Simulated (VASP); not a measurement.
Wanted: the native input for a VASP 6.6.1 run.

```
Task                   : single point
Functional             : PBE
Potentials or basis    : VASP PAW PBE potentials, release 64 (P, W_sv)
Cutoff                 : 400 eV
k mesh                 : 9 × 9 × 1
Occupations            : fermi-dirac, width 0.05 eV
Spin                   : no spin polarisation
Dipole correction      : yes
Further INCAR settings : ALGO = Normal; EDIFF = 1e-06; NBANDS = 39; NELMDL = -8
```

The structure of P3W lies in POSCAR:

```
P3W
1.0
    3.1680000000      0.0000000000      0.0000000000
   -1.5840000000      4.2500000000      0.0000000000
    0.0000000000      0.0000000000     21.8202076380
P W
6 2
Direct
    0.5583649066      0.1167298132      0.3437180857
    0.3031268581      0.6062537162      0.3580908930
    0.0028658485      0.0057316969      0.4692266866
    0.2893717986      0.5787435972      0.5307733134
    0.9891107889      0.9782215779      0.6419091070
    0.7338727405      0.4677454809      0.6562819143
    0.7153697988      0.4307395976      0.4384235541
    0.5768678482      0.1537356965      0.5615764459
```

One way to write it, as run:

INCAR

```
ALGO = Normal
DIPOL = 0.5 0.5 0.500
EDIFF = 1E-6
ENCUT = 400
GGA = PE
GGA_COMPAT = False
IDIPOL = 3
ISIF = 2
ISMEAR = -1
LASPH = True
LCHARG = False
LDIPOL = True
LREAL = False
LWAVE = False
NBANDS = 39
NELM = 120
NELMDL = -8
PREC = Accurate
SIGMA = 0.05
```

KPOINTS

```
k-points
0
Gamma
  9 9 1
```

Potentials or basis: VASP PAW PBE potentials, release 64 (P, W_sv).

Launch:

```bash
$ cat potpaw_PBE.64/P/POTCAR potpaw_PBE.64/W_sv/POTCAR > POTCAR
$ mpirun -np 1 vasp_std > vasp.out
```

Results of the run:

```
Largest force          : 1.489 eV/Å
Band gap on the k mesh : zero (bands 29 and 30 overlap by 1.33 eV)
```

Caveat: spin-orbit coupling is left out, which moves the levels of the heavy elements.

It took 5.6 min on 1 thread of Intel(R) Xeon(R) Platinum 8259CL CPU @ 2.50GHz (Skylake/Cascade Lake), on a shared host, peak memory 0.39 GiB.
